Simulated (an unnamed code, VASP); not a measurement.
# Two plane-wave programs on Be3H

```
Be H
1.0
     4.45805    0.00000    0.00000
    -2.22903    3.86079    0.00000
     0.00000    0.00000    4.09501
Be H
6 2
Direct
  0.03530 0.25000 0.15831
  0.75000 0.78530 0.15831
  0.21470 0.96470 0.15831
  0.78530 0.03530 0.84169
  0.25000 0.21470 0.84169
  0.96470 0.75000 0.84169
  0.33333 0.66667 0.04759
  0.66667 0.33333 0.95241
```

Alike in both runs: task relaxation of cell and atoms; functional PBE; k mesh 6 × 6 × 4; occupations gaussian, width 0.1 eV; no spin polarisation.

```csv
,VASP,unnamed code
version,VASP 6.6.1,unnamed code
potentials or method,"VASP PAW PBE potentials, release 64 (Be, H), cutoff 600 eV","scalar-relativistic, plane waves, PAW"
valence electrons in the cell,14,14
```

The unnamed code gave:

| Property | Result |
| --- | --- |
| gap on the k mesh at the Fermi level, each at its own relaxed structure (eV) | none |
| relaxed volume (Å³/atom) | 7.56 |
| relaxed cell length with the largest relative difference (Å) | 4.415 |

**Question.** What did VASP give for the same quantities?

**Answer.** gap on the k mesh at the Fermi level, each at its own relaxed structure (eV): none; relaxed volume (Å³/atom): 7.38; relaxed cell length with the largest relative difference (Å): 4.367.

A gap of «none» marks a metal or a gap that the smearing closes.

The k mesh is coarse, so the values compare programs but aren't converged. Noted on VASP's run: the volume moved by over 15 %.

Run times:

|  | VASP | unnamed code |
| --- | --- | --- |
| wall time | not given | 13 s |
| run on | 1 core | 1 thread |
| processor | Intel Xeon 6975P-C (Granite Rapids) | Intel Xeon 6975P-C (Granite Rapids) |
| launch command | `mpirun -np 1 vasp_std > vasp.out` | `dft run input.yaml --threads 1 --pin off --max-ram 2560MiB --backend cpu --events-out ev --progress --plain --runs-dir out` |

Each time is that of a single run on a shared host, so it is rough. The unnamed code's time covers its whole relaxation, of 10 steps. The unnamed code was a development build. These times show the scale of the cost.
